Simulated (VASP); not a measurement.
# Al4N5 in VASP: notebook, part 2 of 2

VASP 6.6.1. Earlier steps stand in the parts before.

### Step 4. Single point, PBE

INCAR

```
ALGO = Normal
DIPOL = 0.5 0.5 0.326
EDIFF = 1E-6
ENCUT = 520
GGA = PE
IDIPOL = 3
ISIF = 2
ISMEAR = 0
LASPH = T
LCHARG = F
LDIPOL = T
LREAL = Auto
LWAVE = F
NBANDS = 52
NELM = 100
PREC = Accurate
SIGMA = 0.05
```

KPOINTS

```
k-points
0
Gamma
  5 6 1
```

POSCAR

```
Al4N5
1.0
    6.2595366887      0.0000000000      0.0000000000
    0.0000000000      5.0173032419      0.0000000000
    0.0000000000      0.0000000000     20.1620320362
Al N
8 10
Direct
    0.0000000000      0.9982714950      0.1983927013
    0.5000000000      0.9982714950      0.1983927013
    0.2500000000      0.4982714950      0.2432039732
    0.7500000000      0.4982714950      0.2432039732
    0.2500000000      0.9915197249      0.3381855719
    0.7500000000      0.9915197249      0.3381855719
    0.0000000000      0.4624332456      0.3657061888
    0.5000000000      0.4624332456      0.3657061888
    0.0000000000      0.6167285050      0.1983927013
    0.5000000000      0.6167285050      0.1983927013
    0.2500000000      0.1167285050      0.2432039732
    0.7500000000      0.1167285050      0.2432039732
    0.2500000000      0.6143669383      0.3369672669
    0.7500000000      0.6143669383      0.3369672669
    0.0000000000      0.1112303967      0.3750629908
    0.5000000000      0.1112303967      0.3750629908
    0.0000000000      0.9445637300      0.6073207346
    0.0000000000      0.9445637300      0.6619878857
```

Potentials or basis: VASP PAW PBE potentials, release 64 (Al, N).

Launch:

```
$ cat potpaw_PBE.64/Al/POTCAR potpaw_PBE.64/N/POTCAR > POTCAR
$ mpirun -np 1 vasp_std > vasp.out
```

OUTCAR:

```text
EDIFF = 1E-6
   ENCUT = 520
   GGA = PE
   ISIF = 2
   ISMEAR = 0
   LASPH = T
   LREAL = Auto
   NELM = 100
   PREC = Accurate

 ion  position               nearest neighbor table
   1  0.000  0.998  0.198-  11 1.90  12 1.90   9 1.91   4 3.09   3 3.09   3 3.09   4 3.09   2 3.13
                             2 3.13   5 3.22   6 3.22
   2  0.500  0.998  0.198-  11 1.90  12 1.90  10 1.91   4 3.09   3 3.09   3 3.09   4 3.09   1 3.13
                             1 3.13   5 3.22   6 3.22
   3  0.250  0.498  0.243-   9 1.90  10 1.90  11 1.91  13 1.98   7 2.93   8 2.93   1 3.09   2 3.09
                             1 3.09   2 3.09   5 3.13   4 3.13   4 3.13   5 3.18
   4  0.750  0.498  0.243-   9 1.90  10 1.90  12 1.91  14 1.98   7 2.93   8 2.93   1 3.09   2 3.09
                             1 3.09   2 3.09   6 3.13   3 3.13   3 3.13   6 3.18
   5  0.250  0.992  0.338-  15 1.83  16 1.83  13 1.89  11 2.02   7 2.89   8 2.89   3 3.13   6 3.13
                             6 3.13   8 3.13   7 3.13   3 3.18   2 3.22   1 3.22
   6  0.750  0.992  0.338-  15 1.83  16 1.83  14 1.89  12 2.02   7 2.89   8 2.89   4 3.13   5 3.13
                             5 3.13   8 3.13   7 3.13   4 3.18   2 3.22   1 3.22
   7  0.000  0.462  0.366-  15 1.77  14 1.83  13 1.83   6 2.89   5 2.89   4 2.93   3 2.93   8 3.13
                             8 3.13   6 3.13   5 3.13
   8  0.500  0.462  0.366-  16 1.77  14 1.83  13 1.83   6 2.89   5 2.89   4 2.93   3 2.93   7 3.13
                             7 3.13   6 3.13   5 3.13
   9  0.000  0.617  0.198-   3 1.90   4 1.90   1 1.91
  10  0.500  0.617  0.198-   3 1.90   4 1.90   2 1.91
  11  0.250  0.117  0.243-   1 1.90   2 1.90   3 1.91   5 2.02
  12  0.750  0.117  0.243-   1 1.90   2 1.90   4 1.91   6 2.02
  13  0.250  0.614  0.337-   7 1.83   8 1.83   5 1.89   3 1.98
  14  0.750  0.614  0.337-   7 1.83   8 1.83   6 1.89   4 1.98
  15  0.000  0.111  0.375-   7 1.77   6 1.83   5 1.83
  16  0.500  0.111  0.375-   8 1.77   6 1.83   5 1.83
  17  0.000  0.945  0.607-  18 1.10
  18  0.000  0.945  0.662-  17 1.10

  LATTYP: Found a simple orthorhombic cell.
 ALAT       =     5.0173032419
 B/A-ratio  =     1.2475898679
 C/A-ratio  =     4.0184997924

  Lattice vectors:

 A1 = (   0.0000000000,  -5.0173032419,   0.0000000000)
 A2 = (   6.2595366887,   0.0000000000,   0.0000000000)
 A3 = (   0.0000000000,   0.0000000000,  20.1620320362)

Analysis of symmetry for initial positions (statically):
=====================================================================
 Subroutine PRICEL returns:
 Original cell was already a primitive cell.

 Routine SETGRP: Setting up the symmetry group for a
 simple orthorhombic supercell.

 Subroutine GETGRP returns: Found  2 space group operations
 (whereof  2 operations were pure point group operations)
 out of a pool of  8 trial point group operations.

The static configuration has the point symmetry C_1h.

Analysis of symmetry for dynamics (positions and initial velocities):
=====================================================================
 Subroutine PRICEL returns:
 Original cell was already a primitive cell.

 Routine SETGRP: Setting up the symmetry group for a
 simple orthorhombic supercell.

 Subroutine GETGRP returns: Found  2 space group operations
 (whereof  2 operations were pure point group operations)
 out of a pool of  8 trial point group operations.

[... 104 lines left out ...]
   dimension x,y,z NGX =    48 NGY =   40 NGZ =  150
   dimension x,y,z NGXF=    96 NGYF=   80 NGZF=  300
   ions per type =               8  10
   NGX,Y,Z   is equivalent  to a cutoff of  12.75, 13.25, 12.37 a.u.
   NGXF,Y,Z  is equivalent  to a cutoff of  25.50, 26.51, 24.74 a.u.
 SYSTEM =  unknown system
   PREC   = accura    normal or accurate (medium, high low for compatibility)
   ISTART =      0    job   : 0-new  1-cont  2-samecut
   ICHARG =      2    charge: 1-file 2-atom 10-const
   ISPIN  =      1    spin polarized calculation?
   LNONCOLLINEAR =      F non collinear calculations
   LSORBIT =      F    spin-orbit coupling
   LASPH  =      T    aspherical Exc in radial PAW
   ENCUT  =  520.0 eV  38.22 Ry    6.18 a.u.  11.64  9.33 37.49*2*pi/ulx,y,z
   NELM   =    100;   NELMIN=  2; NELMDL= -5     # of ELM steps
   EDIFF  = 0.1E-05   stopping-criterion for ELM
   LREAL  =      T    real-space projection
   EDIFFG = 0.1E-04   stopping-criterion for IOM
   NSW    =      0    number of steps for IOM
   IBRION =     -1    ionic relax: 0-MD 1-quasi-New 2-CG
   NFREE  =      0    steps in history (QN), initial steepest desc. (CG)
   ISIF   =      2    stress and relaxation
   ISYM   =      2    0-nonsym 1-usesym 2-fastsym
   POTIM  = 0.5000    time-step for ionic-motion
   TEBEG  =    0.0;   TEEND  =   0.0 temperature during run
   PSTRESS=    0.0 pullay stress
   NELECT =      74.0000    total number of electrons
   NUPDOWN=      -1.0000    fix difference up-down
   EMIN   =  10.00;   EMAX   =-10.00  energy-range for DOS
   EFERMI =   0.00;   METHOD = LEGACY
   ISMEAR =     0;   SIGMA  =   0.05  broadening in eV -4-tet -1-fermi 0-gaus
   EFERMI_NEDOS =   21; number of points for ismear=-14 and -15
   IALGO  =     38    algorithm
   IMIX   =      4    mixing-type and parameters
     AMIX     =   0.40;   BMIX     =  1.00
     AMIX_MAG =   1.60;   BMIX_MAG =  1.00
  volume/ion in A,a.u.               =      35.18       237.39
  Fermi-wavevector in a.u.,A,eV,Ry     =   0.800393  1.512523  8.716280  0.640628
  Thomas-Fermi vector in A             =   1.907680
   LORBIT       =      0    0 simple, 1 ext, 2 COOP (PROOUT), +10 PAW based schemes
   GGA     = PE    functional components
   LHFCALC =     F    Hartree Fock is set to
   AEXX    =    0.0000 exact exchange contribution
   IVDW    =     0    specifies the selected vdW correction
   LEPSILON=     F    determine dielectric tensor
   LRPA    =     F    only Hartree local field effects (RPA)
 non-spin polarized calculation
 Gauss-broadening in eV      SIGMA  =   0.05
  energy-cutoff  :      520.00
  volume of cell :      633.21
 maximum number of plane-waves:     17102
 NGX is ok and might be reduce to    48

 dipolmoment           0.000000      0.000000     -0.012755 electrons x Angstroem

 number of electron      73.9999993 magnetization

 dipolmoment           0.000000      0.000000      0.050714 electrons x Angstroem

 Free energy of the ion-electron system (eV)
  ---------------------------------------------------
  ext. energy  EPLUGINS =         0.00000000
  ---------------------------------------------------
  free energy    TOTEN  =      -126.67559353 eV

  energy without entropy =     -126.67559353  energy(sigma->0) =     -126.67559353

 E-fermi :  -1.4015     XC(G=0):  -4.3793

 val. band max:       -1.6971521704   @ k =   0.0000   0.5000   0.0000
 cond. band min:      -0.3213915874   @ k =   0.0000   0.0000   0.0000
 fundamental gap:      1.3757605830
 Fermi energy:        -1.4014808918

 k-point     1 :       0.0000    0.0000    0.0000
  band No.  band energies     occupation
      1     -24.9621      2.00000
      2     -16.9377      2.00000
      3     -15.7900      2.00000
      4     -15.7855      2.00000
      5     -14.9425      2.00000
      6     -14.5617      2.00000
[... 613 lines left out ...]
     48       4.4437      0.00000
     49       4.5981      0.00000
 [bands above 49 left out]

------------------------ aborting loop because EDIFF is reached ----------------------------------------

 vacuum level on the upper side and lower side of the slab       (xc-potential included)        -0.256        -0.321

  FORCE on cell =-STRESS in cart. coord.  units (eV):
  Direction    XX          YY          ZZ          XY          YZ          ZX
  --------------------------------------------------------------------------------------
  -------------------------------------------------------------------------------------
  Total        3.8812750     -4.4798237     -3.8914346      0.0000000      1.6851421      0.0000000
  in kB        9.8206031    -11.3350821     -9.8463093      0.0000000      4.2638339      0.0000000
  external PRESSURE =      -3.7869294 kB  Pullay stress =       0.0000000 kB

 VOLUME and BASIS-vectors are now :
 -----------------------------------------------------------------------------
  energy-cutoff  :      520.00
  volume of cell :      633.21
      direct lattice vectors                 reciprocal lattice vectors
     6.259536689  0.000000000  0.000000000     0.159756233  0.000000000  0.000000000
     0.000000000  5.017303242  0.000000000     0.000000000  0.199310257  0.000000000
     0.000000000  0.000000000 20.162032036     0.000000000  0.000000000  0.049598175

 POSITION                                       TOTAL-FORCE (eV/Angst)
 -----------------------------------------------------------------------------------
      0.00000      5.00863      4.00000         0.000000     -1.628809      2.306207
      3.12977      5.00863      4.00000         0.000000     -1.629136      2.304740
      1.56488      2.49998      4.90349         0.000034      0.795574     -1.940037
      4.69465      2.49998      4.90349        -0.000034      0.795574     -1.940037
      1.56488      4.97476      6.81851        -0.005483     -0.006546      0.012746
      4.69465      4.97476      6.81851         0.005483     -0.006546      0.012746
[... 10 lines left out ...]
      0.00000      4.73916     12.24482         0.000000     -0.010058     -1.747406
      0.00000      4.73916     13.34702         0.000000      0.005994      1.747390
 -----------------------------------------------------------------------------------
    total drift:                                0.000000     -0.007385      0.011871

  FREE ENERGIE OF THE ION-ELECTRON SYSTEM (eV)
  ---------------------------------------------------
  free  energy   TOTEN  =      -126.6755935255 eV

  energy  without entropy=     -126.6755935255  energy(sigma->0) =     -126.67559353

 vacuum level on the upper side and lower side of the slab         3.129         3.046
```

Run time: 8 min. Hardware: 1 thread of Intel Xeon 6975P-C (Granite Rapids), shared host; peak memory 0.69 GiB.

What came out:

```yaml
Free_energy: -126.6756 eV
Largest_force: 2.823 eV/Å
Band_gap_on_the_k_mesh: 1.38 eV (least direct gap 1.40 eV)
```

Forces on the atoms (eV/Å):
```
Al   0.000 -1.629  2.306
Al   0.000 -1.629  2.305
Al   0.000  0.796 -1.940
Al   0.000  0.796 -1.940
Al  -0.005 -0.007  0.013
Al   0.005 -0.007  0.013
Al   0.000  0.025 -0.006
Al   0.000  0.027 -0.016
N    0.000  0.716  0.774
N    0.000  0.716  0.774
N    0.001  0.115 -1.127
N   -0.001  0.115 -1.127
N    0.002 -0.014  0.011
N   -0.002 -0.014  0.011
N    0.000  0.000 -0.031
N    0.000 -0.002 -0.019
N    0.000 -0.010 -1.747
N    0.000  0.006  1.747
```

Caveat: the standard files for N, O and F lose accuracy on very short bonds.

### Step 5. Overview

```csv
cell,gap on the mesh (eV),largest force (eV/Å)
"as given, atomic positions A",1.48,2.83
"as given, atomic positions B",1.38,2.82
"as given, atomic positions C",1.38,2.82
```

Alike in all rows: task single point; level PBE; potentials or basis VASP PAW PBE potentials, release 64 (Al, N); no spin polarisation; k mesh 5 × 6 × 1; cutoff (eV) 520; smearing gaussian 0.05 eV.

Caveats: the standard files for N, O and F lose accuracy on very short bonds.

Absolute energies hang on the potentials; compare differences alone.
